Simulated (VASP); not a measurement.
# CoPtO2 (R-3m) in VASP: relaxation of the atoms with PBE

Aim: the relaxation of the atoms of CoPtO2 with PBE.

All numbers are computed with VASP 6.6.1; they aren't measurements. Logs are shortened: lines on timing, memory, paths and dates and some standing lists are left out, and cuts for length are marked.

## Step 1: The cell of the first run

Symmetry: R-3m, No. 166, trigonal system. Conventional cell: a = 2.823 Å, b = 2.823 Å, c = 17.808 Å, α = 90.00°, β = 90.00°, γ = 120.00°. Within 2.5 Å of Co (site symmetry -3m) lie 6 O at 1.90 Å. Pt (site symmetry -3m) has 2 O at 2.00 Å within 2.6 Å. Within 2.6 Å of O (site symmetry 3m) lie 3 Co at 1.90 Å and 1 Pt at 2.00 Å and 3 O at 2.53 Å.

## Step 2: Relaxation of the atoms, PBE

INCAR reads:

```
SYSTEM = CoPtO2
PREC = Accurate
ENCUT = 520
EDIFF = 1E-7
ISMEAR = 1
SIGMA = 0.2
LREAL = .False.
LASPH = .True.
NELM = 60
ALGO = Fast
ISIF = 2
LWAVE = .False.
LCHARG = .False.
GGA = PE
IBRION = 2
NSW = 80
EDIFFG = -0.002
```

KPOINTS reads:

```
regular mesh
0
Gamma
  12 12 12
  0 0 0
```

POSCAR reads:

```
CoPtO2
1.0
    1.4112950000      0.8148115482      5.9361333333
   -1.4112950000      0.8148115482      5.9361333333
    0.0000000000     -1.6296230963      5.9361333333
Co Pt O
1 1 2
Direct
    0.5000000000      0.5000000000      0.5000000000
    0.0000000000      0.0000000000      0.0000000000
    0.8877559700      0.8877559700      0.8877559700
    0.1122440300      0.1122440300      0.1122440300
```

Potentials or basis: VASP PAW PBE potentials, release 64 (Co, Pt, O).

Command:

```
$ cat potpaw_PBE.64/Co/POTCAR potpaw_PBE.64/Pt/POTCAR potpaw_PBE.64/O/POTCAR > POTCAR
$ mpirun -np 1 vasp_std > vasp.out
```

OUTCAR:

```text
SYSTEM = CoPtO2
   PREC = Accurate
   ENCUT = 520
   EDIFF = 1E-7
   ISMEAR = 1
   LREAL = .False.
   LASPH = .True.
   NELM = 60
   ISIF = 2
   GGA = PE
   IBRION = 2
   NSW = 80
   EDIFFG = -0.002

 ion  position               nearest neighbor table
   1  0.500  0.500  0.500-   4 1.90   4 1.90   3 1.90   3 1.90   4 1.90   3 1.90
   2  0.000  0.000  0.000-   3 2.00   4 2.00
   3  0.888  0.888  0.888-   1 1.90   1 1.90   1 1.90   2 2.00
   4  0.112  0.112  0.112-   1 1.90   1 1.90   1 1.90   2 2.00

  LATTYP: Found a trigonal (rhomboedric) cell.
 ALAT       =     6.1557574990
 COS(alpha) =     0.8948758261

  Lattice vectors:

 A1 = (   1.4112950000,   0.8148115482,   5.9361333333)
 A2 = (  -1.4112950000,   0.8148115482,   5.9361333333)
 A3 = (   0.0000000000,  -1.6296230963,   5.9361333333)

Analysis of symmetry for initial positions (statically):
=====================================================================
 Subroutine PRICEL returns:
 Original cell was already a primitive cell.

 Routine SETGRP: Setting up the symmetry group for a
 trigonal (rhombohedral) supercell.

 Subroutine GETGRP returns: Found 12 space group operations
 (whereof 12 operations were pure point group operations)
 out of a pool of 12 trial point group operations.

The static configuration has the point symmetry D_3d.

Analysis of symmetry for dynamics (positions and initial velocities):
=====================================================================
 Subroutine PRICEL returns:
 Original cell was already a primitive cell.

 Routine SETGRP: Setting up the symmetry group for a
 trigonal (rhombohedral) supercell.

 Subroutine GETGRP returns: Found 12 space group operations
 (whereof 12 operations were pure point group operations)
 out of a pool of 12 trial point group operations.

The dynamic configuration has the point symmetry D_3d.

 Subroutine INISYM returns: Found 12 space group operations
 (whereof 12 operations are pure point group operations),
 and found     1 'primitive' translations

----------------------------------------------------------------------------------------

                                     Primitive cell

  volume of cell :      40.9572

  direct lattice vectors                    reciprocal lattice vectors
[... 93 lines left out ...]
   EDIFFG = -.2E-02   stopping-criterion for IOM
   NSW    =     80    number of steps for IOM
   IBRION =      2    ionic relax: 0-MD 1-quasi-New 2-CG
   NFREE  =      1    steps in history (QN), initial steepest desc. (CG)
   ISIF   =      2    stress and relaxation
   ISYM   =      2    0-nonsym 1-usesym 2-fastsym
   POTIM  = 0.5000    time-step for ionic-motion
   TEBEG  =    0.0;   TEEND  =   0.0 temperature during run
   PSTRESS=    0.0 pullay stress
   NELECT =      31.0000    total number of electrons
   NUPDOWN=      -1.0000    fix difference up-down
   EMIN   =  10.00;   EMAX   =-10.00  energy-range for DOS
   EFERMI =   0.00;   METHOD = LEGACY
   ISMEAR =     1;   SIGMA  =   0.20  broadening in eV -4-tet -1-fermi 0-gaus
   EFERMI_NEDOS =   21; number of points for ismear=-14 and -15
   IALGO  =     68    algorithm
   IMIX   =      4    mixing-type and parameters
     AMIX     =   0.40;   BMIX     =  1.00
     AMIX_MAG =   1.60;   BMIX_MAG =  1.00
  volume/ion in A,a.u.               =      10.24        69.10
  Fermi-wavevector in a.u.,A,eV,Ry     =   1.491943  2.819363 30.285108  2.225893
  Thomas-Fermi vector in A             =   2.604533
   LORBIT       =      0    0 simple, 1 ext, 2 COOP (PROOUT), +10 PAW based schemes
   GGA     = PE    functional components
   LHFCALC =     F    Hartree Fock is set to
   AEXX    =    0.0000 exact exchange contribution
   IVDW    =     0    specifies the selected vdW correction
   LEPSILON=     F    determine dielectric tensor
   LRPA    =     F    only Hartree local field effects (RPA)
 conjugate gradient relaxation of ions
 non-spin polarized calculation
 RMM-DIIS sequential band-by-band and
 Methfessel and Paxton  Order N= 1 SIGMA  =   0.20
  energy-cutoff  :      520.00
  volume of cell :       40.96
 maximum number of plane-waves:      1118
 NGX is ok and might be reduce to    48
   NGX = 23   NGY = 23   NGZ = 23

--------------------------------------- Ionic step        1  -------------------------------------------

 number of electron      30.9999999 magnetization

 Free energy of the ion-electron system (eV)
  ---------------------------------------------------
  ext. energy  EPLUGINS =         0.00000000
  ---------------------------------------------------
  free energy    TOTEN  =       -26.40827655 eV

  energy without entropy =      -26.40740972  energy(sigma->0) =      -26.40798761

------------------------ aborting loop because EDIFF is reached ----------------------------------------

  FORCE on cell =-STRESS in cart. coord.  units (eV):
  Direction    XX          YY          ZZ          XY          YZ          ZX
  --------------------------------------------------------------------------------------
  -------------------------------------------------------------------------------------
  Total        1.6757954      1.6757954      1.9645049      0.0000000      0.0000000      0.0000000
  in kB       65.5543772     65.5543772     76.8482210      0.0000000      0.0000000      0.0000000
  external PRESSURE =      69.3189918 kB  Pullay stress =       0.0000000 kB
[... 63 lines left out ...]
--------------------------------------- Ionic step        3  -------------------------------------------

 number of electron      30.9999999 magnetization

 Free energy of the ion-electron system (eV)
  ---------------------------------------------------
  ext. energy  EPLUGINS =         0.00000000
  ---------------------------------------------------
  free energy    TOTEN  =       -26.40839285 eV

  energy without entropy =      -26.40750018  energy(sigma->0) =      -26.40809529

 E-fermi :   8.8793     XC(G=0): -12.6968

 val. band max:        8.8761609540   @ k =  -0.4167   0.5000   0.1667
 cond. band min:       8.8841545340   @ k =  -0.2500   0.1667   0.0833
 fundamental gap:      0.0079935800
 Fermi energy:         8.8793275538

 k-point     1 :       0.0000    0.0000    0.0000
  band No.  band energies     occupation
      1     -12.8450      2.00000
      2     -10.9440      2.00000
      3      -0.9115      2.00000
      4       1.6814      2.00000
      5       2.2543      2.00000
      6       2.2543      2.00000
[... 505 lines left out ...]
      6       2.4729      2.00000
[... 11 lines left out ...]
     18      10.3406     -0.00000
     19      13.3182      0.00000

 [... further k-points ...]
[... 5 lines left out ...]
  --------------------------------------------------------------------------------------
  -------------------------------------------------------------------------------------
  Total        1.6360784      1.6360784      2.0055299     -0.0000000      0.0000000      0.0000000
  in kB       64.0007126     64.0007126     78.4530532     -0.0000000      0.0000000      0.0000000
  external PRESSURE =      68.8181595 kB  Pullay stress =       0.0000000 kB
[... 19 lines left out ...]
  FREE ENERGIE OF THE ION-ELECTRON SYSTEM (eV)
  ---------------------------------------------------
  free  energy   TOTEN  =       -26.4083928533 eV

  energy  without entropy=      -26.4075001764  energy(sigma->0) =      -26.40809529

 reached required accuracy - stopping structural energy minimisation
```

CONTCAR:

```text
CoPtO2
   1.00000000000000
     1.4112950000000000    0.8148115482000000    5.9361333332999999
    -1.4112950000000000    0.8148115482000000    5.9361333332999999
     0.0000000000000000   -1.6296230963000000    5.9361333332999999
  Co              Pt              O
     1     1     2
Direct
     0.5000000000000000    0.5000000000000000    0.5000000000000000
     0.0000000000000000    0.0000000000000000    0.0000000000000000
     0.8878678654992553    0.8878678654992553    0.8878678654992553
     0.1121321345007447    0.1121321345007447    0.1121321345007447

  0.00000000E+00  0.00000000E+00  0.00000000E+00
  0.00000000E+00  0.00000000E+00  0.00000000E+00
  0.00000000E+00  0.00000000E+00  0.00000000E+00
  0.00000000E+00  0.00000000E+00  0.00000000E+00
```

Run time: 27 min. Hardware: 1 thread of Oxide Virtual Turin-like, shared host; peak memory 0.44 GiB.

What came out:

```yaml
Free_energy: -26.4084 eV
Energy_gained_by_relaxing: 0.0 meV/atom
Ionic_steps: 3
Pressure_after_relaxing: 6.9 GPa
Band_gap_on_the_k_mesh: zero (an odd number of electrons rules out a gap without spin polarisation)
```

Step by step:
| step | energy change (eV) | largest force (eV/Å) | pressure (GPa) |
| --- | --- | --- | --- |
| 1 | 0.0000 | 0.0587 | 6.93 |
| 2 | -0.0001 | 0.0247 | 6.86 |
| 3 | -0.0001 | 0.0002 | 6.88 |

Final structure:
```
Co Pt O
1.0
     1.41129    0.81481    5.93613
    -1.41129    0.81481    5.93613
     0.00000   -1.62962    5.93613
Co Pt O
1 1 2
Direct
  0.50000 0.50000 0.50000
  0.00000 0.00000 0.00000
  0.88787 0.88787 0.88787
  0.11213 0.11213 0.11213
```

Caveat: spin-orbit coupling is left out, which moves the levels of the heavy elements; an odd number of electrons without spin polarisation forces a metal; a magnetic or distorted state may lie lower; the run has no spin polarisation; semilocal functionals often make such compounds metallic where correlation or magnetic order opens a gap, which also shifts bond lengths. Spin polarisation is off, so any magnetic state and its effect on volume and gap are missing.
